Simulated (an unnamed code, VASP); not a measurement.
# SrCd in VASP and in the unnamed code

```
Sr Cd
1.0
     4.15311    0.00000    0.00000
     0.00000    3.85289    0.00000
     0.00000    0.00000    4.00300
Sr Cd
1 1
Direct
  0.50000 0.50000 0.50000
  0.00000 0.00000 0.00000
```

Change from the starting cell: strain +0.0375 x Voigt [1, -1, 0, 0, 0, 0], atoms carried along.

Alike in both runs: task single point; functional LDA; k mesh 12 × 12 × 12; occupations gaussian, width 0.15 eV; no spin polarisation.

```csv
,VASP,unnamed code
version,VASP 6.6.1,unnamed code
potentials or method,"VASP PAW LDA potentials, release 64 (Sr_sv, Cd)","scalar-relativistic, plane waves, PAW"
plane-wave cutoff (eV),500,420
valence electrons in the cell,22,30
```

VASP gave:

| Property | Result |
| --- | --- |
| gap on the k mesh at the Fermi level (eV) | none |
| pressure (GPa) | -2.0 |
| traceless stress, the component that is largest in VASP (GPa) | 0.75 |

**Question.** Estimate the unnamed code's values.

**Answer.** gap on the k mesh at the Fermi level (eV): none; pressure (GPa): -2.1; traceless stress, the component that is largest in VASP (GPa): 0.75.

LDA's correlation is that of Perdew and Zunger in VASP and of Perdew and Wang (1992) in the unnamed code. A gap of «none» marks a metal or a gap that the smearing closes. VASP's potentials hold 22 valence electrons a cell and the unnamed code's 30, so a difference there can come from the potentials and not from the codes.
